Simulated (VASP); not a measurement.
Cs2InRu: single point with PBE

The system is Cs2InRu.

```
Cs Ru In
1.0
     3.90515    0.00000    0.00000
     0.00000    3.90515    0.00000
     0.00000    0.00000    8.50478
Cs Ru In
2 1 1
Direct
  0.50000 0.50000 0.21628
  0.50000 0.50000 0.78372
  0.00000 0.00000 0.00000
  0.00000 0.00000 0.50000
```

```json
{
  "Program": "VASP 6.6.1",
  "Task": "single point",
  "Functional": "PBE",
  "Potentials or basis": "VASP PAW PBE potentials, release 64 (Cs_sv, Ru_pv, In_d)",
  "Cutoff": "400 eV",
  "k mesh": "9 × 9 × 4",
  "Occupations": "fermi-dirac, width 0.1 eV",
  "Spin": "no spin polarisation",
  "Dipole correction": "no",
  "k mesh for the DOS": "14 × 14 × 6",
  "Occupations for the DOS": "tetrahedron",
  "Further INCAR settings": "ALGO = Normal; EDIFF = 1e-06; NBANDS = 30"
}
```

```json
{
  "Valence electrons inside the program's atomic spheres": "Cs 6.59; Ru 12.59; In 11.29"
}
```

Levels at points of the mesh, in eV from the Fermi level:
```
           k point  band 19  band 20  band 21  band 22  band 23  band 24  band 25  band 26  band 27  band 28
(0.00, 0.00, 0.00)    -0.82    -0.58    -0.47    -0.07     0.05     0.05     3.00     3.07     3.07     3.28
(0.50, 0.00, 0.00)    -1.06    -0.56    -0.33    -0.31     0.05     1.02     1.22     2.39     3.58     3.91
(0.50, 0.50, 0.00)    -0.67    -0.48    -0.34    -0.25    -0.19    -0.19     0.49     1.28     2.85     2.85
(0.00, 0.00, 0.50)    -1.40    -0.70    -0.07     0.04     0.04     1.49     2.19     2.74     3.38     3.38
(0.50, 0.00, 0.50)    -1.13    -0.34    -0.30    -0.07     0.03     0.96     1.64     1.78     4.08     4.19
(0.50, 0.50, 0.50)    -0.79    -0.79    -0.25     0.37     0.37     0.49     0.89     1.73     1.73     2.29
```

It took 3 min on 1 thread of Intel(R) Xeon(R) Platinum 8559C (Emerald Rapids) (shared host), peak memory 0.48 GiB.

Caveat: spin-orbit coupling is left out, which moves the levels of the heavy elements.
